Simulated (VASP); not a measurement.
# CdSe4 (I4/mmm) in VASP: notebook

Runs on CdSe4. Level: PBE. Tasks: single point, relaxation of cell and atoms.

Everything below comes from runs of VASP 6.6.1. Logs are shortened: lines on timing, memory, paths and dates and some standing lists are left out, and cuts for length are marked.

### Step 1. The cell of the first run

The structure is tetragonal, space group I4/mmm (No. 139). Conventional cell: a = 5.545 Å, b = 5.545 Å, c = 8.906 Å, α = 90.00°, β = 90.00°, γ = 90.00°. Cd (site symmetry 4/mmm) has 8 Se at 2.97 Å within 3.9 Å. Within 3.7 Å of Se (site symmetry 2/m) lie 4 Se at 2.77 Å and 2 Cd at 2.97 Å.

The cell was generated, and may not be a known phase.

### Step 2. Single point, PBE

The input, INCAR:

```
SYSTEM = CdSe4
PREC = Accurate ; ENCUT = 500
EDIFF = 1E-6 ; ISMEAR = 0
SIGMA = 0.1 ; LREAL = .False.
LASPH = .True. ; NELM = 120
ALGO = Normal ; ISIF = 2
LWAVE = .False. ; LCHARG = .False.
GGA = PE ; NBANDS = 26
GGA_COMPAT = .False.
```

The input, KPOINTS:

```
regular mesh
0
Gamma
  4 4 4
  0 0 0
```

The input, POSCAR:

```
CdSe4
1.0
   -2.7725044691      2.7725044691      4.4529152823
    2.7725044691     -2.7725044691      4.4529152823
    2.7725044691      2.7725044691     -4.4529152823
Cd Se
1 4
Direct
    0.5000000000      0.5000000000      0.0000000000
    0.0000000000      0.0000000000      0.5000000000
    0.5000000000      0.5000000000      0.5000000000
    0.0000000000      0.5000000000      0.0000000000
    0.5000000000      0.0000000000      0.0000000000
```

Potentials or basis: VASP PAW PBE potentials, release 64 (Cd, Se).

The run is started by

```sh
> cat potpaw_PBE.64/Cd/POTCAR potpaw_PBE.64/Se/POTCAR > POTCAR
> mpirun -np 1 vasp_std > vasp.out
```

OUTCAR:

```text
SYSTEM = CdSe4
   PREC = Accurate
   ENCUT = 500
   EDIFF = 1E-6
   ISMEAR = 0
   LREAL = .False.
   LASPH = .True.
   NELM = 120
   ISIF = 2
   GGA = PE

 ion  position               nearest neighbor table
   1  0.500  0.500  0.000-   2 2.97   3 2.97   4 2.97   5 2.97   3 2.97   5 2.97   4 2.97   2 2.97

   2  0.000  0.000  0.500-   4 2.77   5 2.77   4 2.77   5 2.77   1 2.97   1 2.97
   3  0.500  0.500  0.500-   4 2.77   5 2.77   5 2.77   4 2.77   1 2.97   1 2.97
   4  0.000  0.500  0.000-   2 2.77   3 2.77   2 2.77   3 2.77   1 2.97   1 2.97
   5  0.500  0.000  0.000-   2 2.77   3 2.77   3 2.77   2 2.77   1 2.97   1 2.97

  LATTYP: Found a body centered tetragonal cell.
 ALAT       =     5.5450089382
 C/A-ratio  =     1.6060985048

  Lattice vectors:

 A1 = (  -2.7725044691,   2.7725044691,   4.4529152823)
 A2 = (   2.7725044691,  -2.7725044691,   4.4529152823)
 A3 = (   2.7725044691,   2.7725044691,  -4.4529152823)

Analysis of symmetry for initial positions (statically):
=====================================================================
 Subroutine PRICEL returns:
 Original cell was already a primitive cell.

 Routine SETGRP: Setting up the symmetry group for a
 body centered tetragonal supercell.

 Subroutine GETGRP returns: Found 16 space group operations
 (whereof 16 operations were pure point group operations)
 out of a pool of 16 trial point group operations.

The static configuration has the point symmetry D_4h.

Analysis of symmetry for dynamics (positions and initial velocities):
=====================================================================
 Subroutine PRICEL returns:
 Original cell was already a primitive cell.

 Routine SETGRP: Setting up the symmetry group for a
 body centered tetragonal supercell.

 Subroutine GETGRP returns: Found 16 space group operations
 (whereof 16 operations were pure point group operations)
 out of a pool of 16 trial point group operations.

The dynamic configuration has the point symmetry D_4h.

 Subroutine INISYM returns: Found 16 space group operations
 (whereof 16 operations are pure point group operations),
 and found     1 'primitive' translations

----------------------------------------------------------------------------------------

                                     Primitive cell
[... 83 lines left out ...]
   ENCUT  =  500.0 eV  36.75 Ry    6.06 a.u.  10.82 10.82 10.82*2*pi/ulx,y,z
   NELM   =    120;   NELMIN=  2; NELMDL= -5     # of ELM steps
   EDIFF  = 0.1E-05   stopping-criterion for ELM
   LREAL  =      F    real-space projection
   EDIFFG = 0.1E-04   stopping-criterion for IOM
   NSW    =      0    number of steps for IOM
   IBRION =     -1    ionic relax: 0-MD 1-quasi-New 2-CG
   NFREE  =      0    steps in history (QN), initial steepest desc. (CG)
   ISIF   =      2    stress and relaxation
   ISYM   =      2    0-nonsym 1-usesym 2-fastsym
   POTIM  = 0.5000    time-step for ionic-motion
   TEBEG  =    0.0;   TEEND  =   0.0 temperature during run
   PSTRESS=    0.0 pullay stress
   NELECT =      36.0000    total number of electrons
   NUPDOWN=      -1.0000    fix difference up-down
   EMIN   =  10.00;   EMAX   =-10.00  energy-range for DOS
   EFERMI =   0.00;   METHOD = LEGACY
   ISMEAR =     0;   SIGMA  =   0.10  broadening in eV -4-tet -1-fermi 0-gaus
   EFERMI_NEDOS =   21; number of points for ismear=-14 and -15
   IALGO  =     38    algorithm
   IMIX   =      4    mixing-type and parameters
     AMIX     =   0.40;   BMIX     =  1.00
     AMIX_MAG =   1.60;   BMIX_MAG =  1.00
  volume/ion in A,a.u.               =      27.38       184.79
  Fermi-wavevector in a.u.,A,eV,Ry     =   1.048800  1.981945 14.966157  1.099981
  Thomas-Fermi vector in A             =   2.183737
   LORBIT       =      0    0 simple, 1 ext, 2 COOP (PROOUT), +10 PAW based schemes
   GGA     = PE    functional components
   LHFCALC =     F    Hartree Fock is set to
   AEXX    =    0.0000 exact exchange contribution
   IVDW    =     0    specifies the selected vdW correction
   LEPSILON=     F    determine dielectric tensor
   LRPA    =     F    only Hartree local field effects (RPA)
 non-spin polarized calculation
 Gauss-broadening in eV      SIGMA  =   0.10
  energy-cutoff  :      500.00
  volume of cell :      136.91
 maximum number of plane-waves:      3500
 NGX is ok and might be reduce to    48

 number of electron      35.9999996 magnetization

 Free energy of the ion-electron system (eV)
  ---------------------------------------------------
  ext. energy  EPLUGINS =         0.00000000
  ---------------------------------------------------
  free energy    TOTEN  =       -14.60736589 eV

  energy without entropy =      -14.60239874  energy(sigma->0) =      -14.60488231

 E-fermi :   2.3093     XC(G=0):  -8.8738

 val. band max:        2.2603010280   @ k =  -0.2500   0.2500   0.0000
 cond. band min:       2.4487901272   @ k =   0.2500   0.0000  -0.0000
 fundamental gap:      0.1884890992
 Fermi energy:         2.3093172047

 k-point     1 :       0.0000    0.0000    0.0000
  band No.  band energies     occupation
      1     -12.7799      2.00000
      2     -10.3610      2.00000
      3     -10.3610      2.00000
      4      -8.0407      2.00000
      5      -6.0577      2.00000
      6      -5.9968      2.00000
[... 366 lines left out ...]
     25       6.6464      0.00000
     26       7.6620      0.00000

------------------------ aborting loop because EDIFF is reached ----------------------------------------

  FORCE on cell =-STRESS in cart. coord.  units (eV):
  Direction    XX          YY          ZZ          XY          YZ          ZX
  --------------------------------------------------------------------------------------
  -------------------------------------------------------------------------------------
  Total        0.4513151      0.4513151      0.2992963      0.0000000     -0.0000000      0.0000000
  in kB        5.2813087      5.2813087      3.5023775      0.0000000     -0.0000000      0.0000000
  external PRESSURE =       4.6883316 kB  Pullay stress =       0.0000000 kB

 VOLUME and BASIS-vectors are now :
 -----------------------------------------------------------------------------
  energy-cutoff  :      500.00
  volume of cell :      136.91
      direct lattice vectors                 reciprocal lattice vectors
    -2.772504469  2.772504469  4.452915282     0.000000000  0.180342360  0.112285990
     2.772504469 -2.772504469  4.452915282     0.180342360  0.000000000  0.112285990
     2.772504469  2.772504469 -4.452915282     0.180342360  0.180342360  0.000000000

 POSITION                                       TOTAL-FORCE (eV/Angst)
 -----------------------------------------------------------------------------------
      0.00000      0.00000      4.45292        -0.000000      0.000000      0.000000
      1.38625      1.38625     -2.22646         0.000000     -0.000000     -0.000000
      1.38625      1.38625      2.22646         0.000000     -0.000000     -0.000000
      1.38625     -1.38625      2.22646        -0.000000     -0.000000     -0.000000
     -1.38625      1.38625      2.22646         0.000000      0.000000     -0.000000
 -----------------------------------------------------------------------------------
    total drift:                                0.000000      0.000000     -0.000000

  FREE ENERGIE OF THE ION-ELECTRON SYSTEM (eV)
  ---------------------------------------------------
  free  energy   TOTEN  =       -14.6073658880 eV

  energy  without entropy=      -14.6023987401  energy(sigma->0) =      -14.60488231
```

Wall time 52 s (1 thread of Intel Xeon 8481C, shared host); peak memory 0.33 GiB.

What came out:

| Quantity | Value |
| --- | --- |
| Free energy | -14.6074 eV |
| Pressure | 0.5 GPa |
| Band gap on the k mesh | zero (bands 18 and 19 overlap by 4.20 eV) |

Stress tensor (GPa, compression positive):
```
0.53 0.00 0.00
0.00 0.53 0.00
0.00 0.00 0.35
```

### Step 3. Relaxation of cell and atoms, PBE

This run uses another cell than the first one, of 28.02 Å³/atom.

The input, INCAR:

```
PREC = Accurate ; ENCUT = 600
EDIFF = 1E-6 ; ISMEAR = 0
SIGMA = 0.1 ; LREAL = F
LASPH = T ; NELM = 80
ALGO = Fast ; ISIF = 3
LWAVE = F ; LCHARG = F
GGA = PE ; IBRION = 2
NSW = 100 ; EDIFFG = -0.01
```

The input, KPOINTS:

```
regular mesh
0
Gamma
  8 8 8
```

The input, POSCAR:

```
CdSe4
1.0
   -2.5408974878      2.5408974878      5.4249061432
    2.5408974878     -2.5408974878      5.4249061432
    2.5408974878      2.5408974878     -5.4249061432
Cd Se
1 4
Direct
    0.5000000000      0.5000000000      0.0000000000
    0.3545901258      0.8545901258      0.5000000000
    0.8545901258      0.3545901258      0.5000000000
    0.6454098742      0.1454098742      0.5000000000
    0.1454098742      0.6454098742      0.5000000000
```

Potentials or basis: VASP PAW PBE potentials, release 64 (Cd, Se).

The run is started by

```sh
> cat potpaw_PBE.64/Cd/POTCAR potpaw_PBE.64/Se/POTCAR > POTCAR
> mpirun -np 1 vasp_std > vasp.out
```

Run time: 29 min. Hardware: 1 thread of Oxide Virtual Turin-like, shared host; peak memory 0.52 GiB.

Results (log left out):

```
Free energy                           : -14.5506 eV
Relaxed volume                        : 27.89 Å³/atom
Relaxed cell                          : a = 6.526 Å, b = 6.526 Å, c = 6.526 Å, α = 134.45°, β = 134.45°, γ = 66.39°
Space group after relaxing (to 0.1 Å) : I4/mmm (No. 139)
Energy gained by relaxing             : 0.5 meV/atom
Ionic steps                           : 10
Pressure after relaxing               : 0.0 GPa
Largest force after relaxing          : 0.008 eV/Å
Band gap on the k mesh                : zero (bands 18 and 19 overlap by 1.53 eV)
```

Forces on the atoms (eV/Å):
```
Cd   0.000  0.000  0.000
Se   0.000  0.000 -0.008
Se   0.000  0.000 -0.008
Se   0.000  0.000  0.008
Se   0.000  0.000  0.008
```

The path:
```
step  energy change (eV)  largest force (eV/Å)  pressure (GPa)  volume (Å³)
   1              0.0000                0.0156           -0.02       140.10
   2             -0.0009                0.0930           -0.23       140.01
   3             -0.0009                0.0700           -0.19       140.03
   4             -0.0019                0.0379           -0.02       139.46
   5             -0.0021                0.0203            0.06       139.14
   6             -0.0020                0.0156            0.09       139.06
   7             -0.0021                0.0173            0.08       139.09
   8             -0.0021                0.0186            0.08       139.12
   9             -0.0022                0.0136            0.03       139.26
  10             -0.0023                0.0076           -0.01       139.44
```

Final structure:
```
Cd Se
1.0
    -2.52649    2.52649    5.46121
     2.52649   -2.52649    5.46121
     2.52649    2.52649   -5.46121
Cd Se
1 4
Direct
  0.50000 0.50000 0.00000
  0.35407 0.85407 0.50000
  0.85407 0.35407 0.50000
  0.64593 0.14593 0.50000
  0.14593 0.64593 0.50000
```

Levels at points of the mesh, in eV from the Fermi level:
```tsv
k point	band 15	band 16	band 17	band 18	band 19	band 20	band 21	band 22
(0.00, 0.00, 0.00)	-2.88	-1.69	-1.69	0.33	0.96	0.96	1.39	3.04
(0.50, 0.00, 0.00)	-2.88	-1.51	-1.26	-1.04	-0.63	1.93	2.37	3.44
(0.50, 0.50, 0.00)	-2.11	-1.28	-1.12	0.29	0.76	1.19	1.94	4.85
(0.50, 0.50, 0.50)	-1.40	-1.40	-1.08	-1.08	0.00	0.00	1.51	3.41
```

The gap in the log of VASP goes by the Fermi energy; the results here count the filled bands.